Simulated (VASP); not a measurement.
Here is a VASP 6.6.1 calculation.

INCAR

```
ALGO = Normal
DIPOL = 0.5 0.5 0.500
EDIFF = 1E-6
ENCUT = 520
GGA = PS
IDIPOL = 3
ISIF = 2
ISMEAR = -1
ISPIN = 2
LASPH = T
LCHARG = T
LDIPOL = T
LELF = T
LMAXMIX = 4
LORBIT = 11
LREAL = F
LVACPOTAV = T
LVHAR = T
LWAVE = F
MAGMOM = 2.5 2.5 2.5
NBANDS = 23
NELM = 150
PREC = Accurate
SIGMA = 0.08
```

Contents of KPOINTS:

```
k-points
0
Gamma
  14 8 1
```

Contents of POSCAR:

```
Fe
1.0
    2.4145914292      0.0000000000      0.0000000000
    0.0000000000      3.9430112925      0.0000000000
    0.0000000000      0.0000000000     18.2765000000
Fe
3
Direct
    0.3832750595      0.0000000000      0.4403762444
    1.0000000709      0.5000000000      0.5000000202
    0.6167248691      0.0000000000      0.5596237352
```

Potentials or basis: VASP PAW PBE potentials, release 64 (Fe).

The run is started by

```bash
$ cat potpaw_PBE.64/Fe/POTCAR > POTCAR
$ mpirun -np 1 vasp_std > vasp.out
```

**Question.** Estimate the net moment.

**Answer.** 8.18 μB per cell.

**Question.** Estimate the largest force.

**Answer.** 0.022 eV/Å.

**Question.** Predict the site moments.

**Answer.** Fe +2.74, +2.41 μB.

Forces in eV/Å, atoms in the order of the input:
```
Fe   0.004  0.000  0.022
Fe   0.000  0.000  0.000
Fe  -0.004  0.000 -0.022
```

Caveat: the PAW data sets were made with another functional, which shifts forces and pressure a little.

Cost: the PBEsol single point behind this (3 atoms in its input) took 13 min of wall time on one MPI rank of virtual AMD Turin. The host was shared with other jobs, which can slow a run.
